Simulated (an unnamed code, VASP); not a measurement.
# Two plane-wave programs on Si3C

```xyz
4
Lattice="2.6512 0.0000 0.0000 0.0000 2.6512 0.0000 0.0000 0.0000 7.1068" Properties=species:S:1:pos:R:3 pbc="T T T"
Si    0.0000    0.0000    0.0000
Si    1.3256    1.3256    2.3581
Si    1.3256    1.3256    4.7487
C     0.0000    0.0000    3.5534
```

Alike in both runs: functional PBE; k mesh 6 × 6 × 4; occupations gaussian, width 0.1 eV; no spin polarisation.

The unnamed code relaxed the structure, and its values are those at the end. VASP's run is a single point on that final structure, the one shown.

|  | VASP | unnamed code |
| --- | --- | --- |
| version | VASP 6.6.1 | unnamed code |
| potentials or method | VASP PAW PBE potentials, release 64 (Si, C) | scalar-relativistic, plane waves, PAW |
| plane-wave cutoff (eV) | 520 | 420 |
| valence electrons in the cell | 16 | 16 |

|  | VASP | unnamed code | unnamed code less VASP |
| --- | --- | --- | --- |
| gap on the k mesh at the Fermi level (eV) | none | none | - |
| pressure (GPa) | 0.0 | 0.0 | -0.01 |
| rms of the force components (eV/Å) | 0.007 | 0.002 | -0.0049 |

A gap of «none» marks a metal or a gap that the smearing closes. With one functional, cell and mesh, what is left measures potentials, basis and numerics.

The k mesh is coarse, so the values compare programs but aren't converged.

How long it took:

|  | unnamed code | VASP |
| --- | --- | --- |
| wall time | 8.6 s | not given |
| run on | 1 thread | 1 core |
| processor | Intel Xeon at 2.7 GHz | Intel Xeon 6975P-C (Granite Rapids) |
| launch command | `dft run input.yaml --threads 1 --pin off --max-ram 2560MiB --backend cpu --events-out ev --progress --plain --runs-dir out` | `mpirun -np 1 vasp_std > vasp.out` |

Each run was timed once on a host shared with other jobs, which can slow it. The unnamed code's time covers its whole relaxation, of 4 steps. The unnamed code was a development build.
